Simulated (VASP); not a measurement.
Write the native input for VASP 6.6.1 that does the following.

| Property | Result |
| --- | --- |
| Task | single point |
| Functional | r2SCAN |
| Potentials or basis | VASP PAW PBE potentials, release 64 (Zn, Se, H) |
| Cutoff | 440 eV |
| k mesh | 1 × 1 × 1, shifted |
| Occupations | fermi-dirac, width 0.05 eV |
| Spin | collinear spin |
| Starting moments | [0.0, 0.0, 0.1, 0.1, 0.0, 0.0, 0.1, 0.0, 0.0, 0.0, 0.1, 0.0, 0.1, 0.0, 0.0, 0.1, 0.1, 0.0, 0.1, 0.1, 0.0, 0.0, 0.0, 0.0, 0.1] μB |
| Dipole correction | no |
| Further INCAR settings | ALGO = Normal; EDIFF = 1e-06; NBANDS = 130; ISYM = 0 |

Zn12HSe12 (a cell with a defect):

```
Zn Se H
1.0
     0.00000    5.63337    5.63337
     5.63337    0.00000    5.63337
     8.45006    8.45006    0.00000
Zn Se H
12 12 1
Direct
  0.99925 0.99961 0.99089
  0.00517 0.99271 0.66512
  0.49395 0.50474 0.33314
  0.99124 0.02789 0.32250
  0.50458 0.49878 0.99659
  0.49597 0.50171 0.66683
  0.99917 0.48156 0.02451
  0.50364 0.99577 0.32529
  0.00370 0.50528 0.66944
  0.51653 0.99104 0.98626
  0.00332 0.50238 0.34074
  0.50180 0.99720 0.66010
  0.14133 0.10462 0.07462
  0.12558 0.12640 0.74471
  0.62431 0.62093 0.41840
  0.12736 0.12383 0.41662
  0.62459 0.61928 0.08512
  0.62528 0.62174 0.75010
  0.12927 0.62591 0.09117
  0.61510 0.12676 0.41234
  0.11918 0.61631 0.76842
  0.62421 0.12088 0.07702
  0.11864 0.63998 0.42192
  0.62882 0.12374 0.73993
  0.92700 0.33387 0.20993
```

The input as run:

POSCAR

```
Zn12HSe12
1.0
    0.0000000000      5.6333730000      5.6333730000
    5.6333730000      0.0000000000      5.6333730000
    8.4500590000      8.4500590000      0.0000000000
Zn Se H
12 12 1
Direct
    0.9992540000      0.9996130000      0.9908890000
    0.0051710000      0.9927100000      0.6651160000
    0.4939480000      0.5047360000      0.3331350000
    0.9912420000      0.0278890000      0.3225020000
    0.5045780000      0.4987770000      0.9965890000
    0.4959660000      0.5017100000      0.6668300000
    0.9991740000      0.4815570000      0.0245110000
    0.5036430000      0.9957740000      0.3252880000
    0.0037040000      0.5052790000      0.6694370000
    0.5165280000      0.9910360000      0.9862600000
    0.0033160000      0.5023850000      0.3407350000
    0.5018020000      0.9972010000      0.6601010000
    0.1413250000      0.1046230000      0.0746220000
    0.1255780000      0.1264000000      0.7447120000
    0.6243080000      0.6209320000      0.4183980000
    0.1273640000      0.1238300000      0.4166210000
    0.6245920000      0.6192770000      0.0851160000
    0.6252770000      0.6217370000      0.7500960000
    0.1292710000      0.6259140000      0.0911710000
    0.6150980000      0.1267620000      0.4123440000
    0.1191810000      0.6163110000      0.7684240000
    0.6242100000      0.1208770000      0.0770190000
    0.1186390000      0.6399840000      0.4219250000
    0.6288220000      0.1237420000      0.7399310000
    0.9269990000      0.3338660000      0.2099260000
```

INCAR.step1

```
SYSTEM = Zn12HSe12
PREC     = Accurate       ! precision mode
ENCUT    = 440            ! plane-wave cutoff, eV
ISMEAR   = -1             ! smearing method
SIGMA    = 0.05           ! smearing width, eV
LREAL    = .False.        ! projectors in reciprocal space
LASPH    = .True.         ! aspherical terms in the spheres
NELM     = 200            ! most SCF steps
ISPIN    = 2              ! spin polarisation
MAGMOM   = 0 0 0.1 0.1 0 0 0.1 0 0 0 0.1 0 0.1 0 0 0.1 0.1 0 0.1 0.1 0 0 0 0 0.1 ! initial moments
NBANDS   = 130            ! bands
ISYM     = 0            
GGA      = PE             ! functional
ALGO     = Normal         ! electronic algorithm
EDIFF    = 1E-5           ! SCF threshold, eV
LWAVE    = .True.         ! write WAVECAR
LCHARG   = .False.        ! write CHGCAR
GGA_COMPAT= .False.
```

INCAR.step2

```
SYSTEM = Zn12HSe12
PREC     = Accurate       ! precision mode
ENCUT    = 440            ! plane-wave cutoff, eV
EDIFF    = 1E-6           ! SCF threshold, eV
ISMEAR   = -1             ! smearing method
SIGMA    = 0.05           ! smearing width, eV
LREAL    = .False.        ! projectors in reciprocal space
LASPH    = .True.         ! aspherical terms in the spheres
NELM     = 200            ! most SCF steps
ALGO     = Normal         ! electronic algorithm
ISIF     = 2              ! what is computed and relaxed
LWAVE    = .False.        ! write WAVECAR
LCHARG   = .False.        ! write CHGCAR
ISPIN    = 2              ! spin polarisation
MAGMOM   = 0 0 0.1 0.1 0 0 0.1 0 0 0 0.1 0 0.1 0 0 0.1 0.1 0 0.1 0.1 0 0 0 0 0.1 ! initial moments
LORBIT   = 11             ! projections on sites
METAGGA  = R2SCAN         ! meta-GGA
LMIXTAU  = .True.       
NBANDS   = 130            ! bands
ISYM     = 0            
ISTART   = 1            
GGA_COMPAT= .False.
```

KPOINTS

```
Automatic mesh
0
Gamma
  1 1 1
  0.25 0.25 0.25
```

Potentials or basis: VASP PAW PBE potentials, release 64 (Zn, Se, H).

The run is started by

```console
$ cat potpaw_PBE.64/Zn/POTCAR potpaw_PBE.64/Se/POTCAR potpaw_PBE.64/H/POTCAR > POTCAR
$ cp INCAR.step1 INCAR
$ mpirun -np 1 vasp_std > vasp.out
$ cp INCAR.step2 INCAR
$ mpirun -np 1 vasp_std > vasp.out
```

Results of the run:

```
Pressure                                              : 2.2 GPa
Largest force                                         : 0.111 eV/Å
Net moment                                            : 1.00 μB per cell
Site moments                                          : Zn +0.01, +0.00, +0.03 (each value once); Se +0.12, +0.01, +0.00, +0.02, +0.03, +0.06 (each value once); H +0.24 μB
Valence electrons inside the program's atomic spheres : Zn 10.79, 10.77, 10.76, 10.78 (each value once); Se 3.95, 3.97, 3.96 (each value once); H 0.47
```

Caveat: the k points lie up to 0.97 Å⁻¹ apart, too coarse for converged energies, forces and pressures; the PAW data sets were made with another functional, which shifts forces and pressure a little.

Wall time 17 min on 1 thread of Intel Xeon 8259CL, with other jobs on the host, peak memory 0.94 GiB.
